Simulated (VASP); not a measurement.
# TbYAl4 (F-43m) in VASP: vibrations by perturbation theory with PBE

Aim: the vibrations by perturbation theory of TbYAl4 with PBE.

All numbers are computed with VASP 6.6.1; they aren't measurements. Logs are shortened: lines on timing, memory, paths and dates and some standing lists are left out, and cuts for length are marked.

## 1. The cell of the first run

It takes space group F-43m (No. 216, cubic). The conventional cell has a = 7.881 Å, b = 7.881 Å, c = 7.881 Å, α = 90.00°, β = 90.00°, γ = 90.00°. Tb (site symmetry -43m) has 12 Al at 3.27 Å and 4 Y at 3.41 Å within 4.3 Å. Y (site symmetry -43m) has 12 Al at 3.27 Å and 4 Tb at 3.41 Å within 4.3 Å. Al (site symmetry 3m) has 6 Al at 2.79 Å and 3 Tb at 3.27 Å and 3 Y at 3.27 Å within 3.7 Å.

## 2. Vibrations by perturbation theory, PBE

File INCAR:

```
SYSTEM = TbYAl4
PREC = Accurate
ENCUT = 500
EDIFF = 1E-8
ISMEAR = -1
SIGMA = 0.15
LREAL = .False.
LASPH = .True.
NELM = 200
ALGO = Normal
ISIF = 2
LWAVE = .False.
LCHARG = .False.
GGA = PE
NBANDS = 25
IBRION = 8
NSW = 1
GGA_COMPAT = .False.
LMAXMIX = 6
```

File KPOINTS:

```
Automatic mesh
0
Gamma
  8 8 8
  0 0 0
```

File POSCAR:

```
TbYAl4
1.0
    0.0000000000      3.9406017899      3.9406017899
    3.9406017899      0.0000000000      3.9406017899
    3.9406017899      3.9406017899      0.0000000000
Tb Y Al
1 1 4
Direct
    0.5000000000      0.5000000000      0.5000000000
    0.2500000000      0.2500000000      0.2500000000
    0.8749591358      0.3751225925      0.8749591358
    0.8749591358      0.8749591358      0.8749591358
    0.3751225925      0.8749591358      0.8749591358
    0.8749591358      0.8749591358      0.3751225925
```

Potentials or basis: VASP PAW PBE potentials, release 64 (Tb_3, Y_sv, Al), 4f in core.

On the command line:

```sh
cat potpaw_PBE.64/Tb_3/POTCAR potpaw_PBE.64/Y_sv/POTCAR potpaw_PBE.64/Al/POTCAR > POTCAR
mpirun -np 1 vasp_std > vasp.out
```

OUTCAR:

```text
SYSTEM = TbYAl4
   PREC = Accurate
   ENCUT = 500
   EDIFF = 1E-8
   ISMEAR = -1
   LREAL = .False.
   LASPH = .True.
   NELM = 200
   ISIF = 2
   GGA = PE
   IBRION = 8
   NSW = 1

 ion  position               nearest neighbor table
   1  0.500  0.500  0.500-   3 3.27   5 3.27   6 3.27   4 3.27   4 3.27   4 3.27   3 3.27   5 3.27
                             6 3.27   3 3.27   5 3.27   6 3.27   2 3.41   2 3.41   2 3.41   2 3.41
   2  0.250  0.250  0.250-   3 3.27   6 3.27   5 3.27   6 3.27   3 3.27   5 3.27   4 3.27   4 3.27
                             4 3.27   3 3.27   5 3.27   6 3.27   1 3.41   1 3.41   1 3.41   1 3.41
   3  0.875  0.375  0.875-   4 2.79   5 2.79   6 2.79   5 2.79   6 2.79   4 2.79   1 3.27   1 3.27
                             1 3.27   2 3.27   2 3.27   2 3.27
   4  0.875  0.875  0.875-   3 2.79   5 2.79   6 2.79   5 2.79   3 2.79   6 2.79   1 3.27   1 3.27
                             1 3.27   2 3.27   2 3.27   2 3.27
   5  0.375  0.875  0.875-   3 2.79   4 2.79   6 2.79   3 2.79   6 2.79   4 2.79   1 3.27   1 3.27
                             1 3.27   2 3.27   2 3.27   2 3.27
   6  0.875  0.875  0.375-   3 2.79   4 2.79   5 2.79   3 2.79   5 2.79   4 2.79   1 3.27   1 3.27
                             1 3.27   2 3.27   2 3.27   2 3.27

  LATTYP: Found a face centered cubic cell.
 ALAT       =     7.8812035798

  Lattice vectors:

 A1 = (   0.0000000000,   3.9406017899,   3.9406017899)
 A2 = (   3.9406017899,   0.0000000000,   3.9406017899)
 A3 = (   3.9406017899,   3.9406017899,   0.0000000000)

Analysis of symmetry for initial positions (statically):
=====================================================================
 Subroutine PRICEL returns:
 Original cell was already a primitive cell.

 Routine SETGRP: Setting up the symmetry group for a
 face centered cubic supercell.

 Subroutine GETGRP returns: Found 24 space group operations
 (whereof 24 operations were pure point group operations)
 out of a pool of 48 trial point group operations.

The static configuration has the point symmetry T_d .

Analysis of symmetry for dynamics (positions and initial velocities):
=====================================================================
 Subroutine PRICEL returns:
 Original cell was already a primitive cell.

 Routine SETGRP: Setting up the symmetry group for a
 face centered cubic supercell.

 Subroutine GETGRP returns: Found 24 space group operations
 (whereof 24 operations were pure point group operations)
 out of a pool of 48 trial point group operations.

The dynamic configuration has the point symmetry T_d .

[... 849 lines left out ...]
  energy-cutoff  :      500.00
  volume of cell :      122.38
      direct lattice vectors                 reciprocal lattice vectors
     0.000000000  3.940601790  3.940601790    -0.126884173  0.126884173  0.126884173
     3.940601790  0.000000000  3.940601790     0.126884173 -0.126884173  0.126884173
     3.940601790  3.940601790  0.000000000     0.126884173  0.126884173 -0.126884173

 POSITION                                       TOTAL-FORCE (eV/Angst)
 -----------------------------------------------------------------------------------
      3.94060      3.94060      3.94060         0.000000      0.000000      0.000000
      1.97030      1.97030      1.97030         0.000000      0.000000      0.000000
      4.92607      6.89573      4.92607        -0.000294      0.000294     -0.000294
      6.89573      6.89573      6.89573         0.000294      0.000294      0.000294
      6.89573      4.92607      4.92607         0.000294     -0.000294     -0.000294
      4.92607      4.92607      6.89573        -0.000294     -0.000294      0.000294
 -----------------------------------------------------------------------------------
    total drift:                               -0.000000     -0.000000     -0.000000

  FREE ENERGIE OF THE ION-ELECTRON SYSTEM (eV)
  ---------------------------------------------------
  free  energy   TOTEN  =       -29.2898896175 eV

  energy  without entropy=      -29.0552046091  energy(sigma->0) =      -29.17254711

[... ionic steps 2 to 9 ...]

--------------------------------------- Ionic step       10  -------------------------------------------

 Free energy of the ion-electron system (eV)
  ---------------------------------------------------
  ---------------------------------------------------
  free energy    TOTEN  =        -0.00833080 eV

  energy without entropy =       -0.00833079

------------------------ aborting loop because EDIFF is reached ----------------------------------------

 INTERNAL STRAIN TENSOR  FOR ION    3  DIRECTION 1   (eV/Angst):
 -----------------------------------------------------------------------------
     0.17205  0.02473 -0.02473
     0.02521 -0.06306 -0.06524
    -0.02521 -0.06524 -0.06306

 INTERNAL STRAIN TENSOR FOR ION    6 for displacements in x,y,z  (eV/Angst):
          X           Y           Z          XY          YZ          ZX
  --------------------------------------------------------------------------------
  x     0.17205    -0.06306    -0.06306    -0.02521    -0.06524     0.02473
  y    -0.06306     0.17205    -0.06306    -0.02473     0.02521    -0.06524
  z     0.06306     0.06306    -0.17205    -0.06524    -0.02473    -0.02521

 SECOND DERIVATIVES (NOT SYMMETRIZED)
 ------------------------------------
               1X          1Y          1Z          2X          2Y          2Z          3X          3Y          3Z          4X          4Y          4Z          5X          5Y          5Z          6X          6Y          6Z
  1X    -5.964419    0.000000    0.000000    1.857968    0.000000    0.000000    1.026613    0.230154   -0.230154    1.026613   -0.230154   -0.230154    1.026613    0.230154    0.230154    1.026613   -0.230154    0.230154
  1Y     0.000000   -5.964419    0.000000    0.000000    1.857968    0.000000    0.230154    1.026613    0.230154   -0.230154    1.026613   -0.230154    0.230154    1.026613   -0.230154   -0.230154    1.026613    0.230154
  1Z     0.000000    0.000000   -5.964419    0.000000    0.000000    1.857968   -0.230154    0.230154    1.026613   -0.230154   -0.230154    1.026613    0.230154   -0.230154    1.026613    0.230154    0.230154    1.026613
  2X     1.851655    0.000000    0.000000   -5.766764    0.000000    0.000000    0.978777    0.218420   -0.218420    0.978777   -0.218420   -0.218420    0.978777    0.218420    0.218420    0.978777   -0.218420    0.218420
  2Y     0.000000    1.851655    0.000000    0.000000   -5.766764    0.000000    0.218420    0.978777    0.218420   -0.218420    0.978777   -0.218420    0.218420    0.978777   -0.218420   -0.218420    0.978777    0.218420
  2Z     0.000000    0.000000    1.851655    0.000000    0.000000   -5.766764   -0.218420    0.218420    0.978777   -0.218420   -0.218420    0.978777    0.218420   -0.218420    0.978777    0.218420    0.218420    0.978777
  3X     1.025808    0.227917   -0.227917    0.975228    0.217709   -0.217709   -5.470999    1.091174   -1.091174    1.612099    0.132354    1.537022    1.612099   -1.537022   -0.132354    0.245766   -0.132131    0.132131
  3Y     0.227917    1.025808    0.227917    0.217709    0.975228    0.217709    1.091174   -5.470999    1.091174   -0.132131    0.245766   -0.132131   -1.537022    1.612099    0.132354    0.132354    1.612099   -1.537022
  3Z    -0.227917    0.227917    1.025808   -0.217709    0.217709    0.975228   -1.091174    1.091174   -5.470999    1.537022    0.132354    1.612099    0.132131   -0.132131    0.245766   -0.132354   -1.537022    1.612099
  4X     1.025808   -0.227917   -0.227917    0.975228   -0.217709   -0.217709    1.612099   -0.132354    1.537022   -5.470999   -1.091174   -1.091174    0.245766    0.132131    0.132131    1.612099    1.537022   -0.132354
  4Y    -0.227917    1.025808   -0.227917   -0.217709    0.975228   -0.217709    0.132131    0.245766    0.132131   -1.091174   -5.470999   -1.091174   -0.132354    1.612099    1.537022    1.537022    1.612099   -0.132354
  4Z    -0.227917   -0.227917    1.025808   -0.217709   -0.217709    0.975228    1.537022   -0.132354    1.612099   -1.091174   -1.091174   -5.470999   -0.132354    1.537022    1.612099    0.132131    0.132131    0.245766
  5X     1.025808    0.227917    0.227917    0.975228    0.217709    0.217709    1.612099   -1.537022    0.132354    0.245766   -0.132131   -0.132131   -5.470999    1.091174    1.091174    1.612099    0.132354   -1.537022
  5Y     0.227917    1.025808   -0.227917    0.217709    0.975228   -0.217709   -1.537022    1.612099   -0.132354    0.132354    1.612099    1.537022    1.091174   -5.470999   -1.091174   -0.132131    0.245766    0.132131
  5Z     0.227917   -0.227917    1.025808    0.217709   -0.217709    0.975228   -0.132131    0.132131    0.245766    0.132354    1.537022    1.612099    1.091174   -1.091174   -5.470999   -1.537022   -0.132354    1.612099
  6X     1.025808   -0.227917    0.227917    0.975228   -0.217709    0.217709    0.245766    0.132131   -0.132131    1.612099    1.537022    0.132354    1.612099   -0.132354   -1.537022   -5.470999   -1.091174    1.091174
  6Y    -0.227917    1.025808    0.227917   -0.217709    0.975228    0.217709   -0.132354    1.612099   -1.537022    1.537022    1.612099    0.132354    0.132131    0.245766   -0.132131   -1.091174   -5.470999    1.091174
  6Z     0.227917    0.227917    1.025808    0.217709    0.217709    0.975228    0.132354   -1.537022    1.612099   -0.132131   -0.132131    0.245766   -1.537022    0.132354    1.612099    1.091174    1.091174   -5.470999

 Eigenvectors and eigenvalues of the dynamical matrix
 ----------------------------------------------------

   1 f  =   11.355265 THz    71.347237 2PiTHz  378.770886 cm-1    46.961583 meV
             X         Y         Z           dx          dy          dz
      3.940602  3.940602  3.940602    -0.000000    0.000000   -0.000000
      1.970301  1.970301  1.970301    -0.000000   -0.000000   -0.000000
      4.926074  6.895731  4.926074     0.288675   -0.288675    0.288675
      6.895731  6.895731  6.895731    -0.288675   -0.288675   -0.288675
      6.895731  4.926074  4.926074    -0.288675    0.288675    0.288675
      4.926074  4.926074  6.895731     0.288675    0.288675   -0.288675
[... 145 lines left out ...]
  18 f/i=    0.002633 THz     0.016542 2PiTHz    0.087821 cm-1     0.010888 meV
             X         Y         Z           dx          dy          dz
      3.940602  3.940602  3.940602    -0.106349   -0.241119   -0.613976
      1.970301  1.970301  1.970301    -0.079550   -0.180358   -0.459256
      4.926074  6.895731  4.926074    -0.043852   -0.099486   -0.253258
      6.895731  6.895731  6.895731    -0.043833   -0.099428   -0.253239
      6.895731  4.926074  4.926074    -0.043901   -0.099436   -0.253247
      4.926074  4.926074  6.895731    -0.043882   -0.099477   -0.253267

--------------------------------------------------------------------------------------------------------

 ELASTIC MODULI CONTR FROM IONIC RELAXATION (kBar)
 Direction    XX          YY          ZZ          XY          YZ          ZX
 --------------------------------------------------------------------------------
 XX          -0.3499      0.1711      0.1711     -0.0000      0.0000      0.0000
 YY           0.1711     -0.3499      0.1711     -0.0000     -0.0000      0.0000
 ZZ           0.1711      0.1711     -0.3499      0.0000     -0.0000     -0.0000
 XY          -0.0000     -0.0000      0.0000     -8.2437      0.0000      0.0000
 YZ           0.0000     -0.0000     -0.0000      0.0000     -8.2437      0.0000
 ZX           0.0000      0.0000      0.0000      0.0000      0.0000     -8.2437
 --------------------------------------------------------------------------------
```

Run time: 63 min. Hardware: 1 thread of Intel Xeon 6975P-C (Granite Rapids), shared host; peak memory 1.1 GiB.

What came out:

```yaml
Highest_phonon_frequency_at_Γ: 379 cm⁻¹
```

Phonon frequencies in cm⁻¹ (negative: imaginary):
| q point | frequencies |
| --- | --- |
| (0.000, 0.000, 0.000) | 0 0 0 132 132 132 172 172 172 184 184 184 237 237 287 287 287 379 |

Caveat: spin-orbit coupling is left out, which moves the levels of the heavy elements; the 4f electrons are frozen in the core, so they carry no moment and show no levels. Spin polarisation is off, so any magnetic state and its effect on volume and gap are missing.
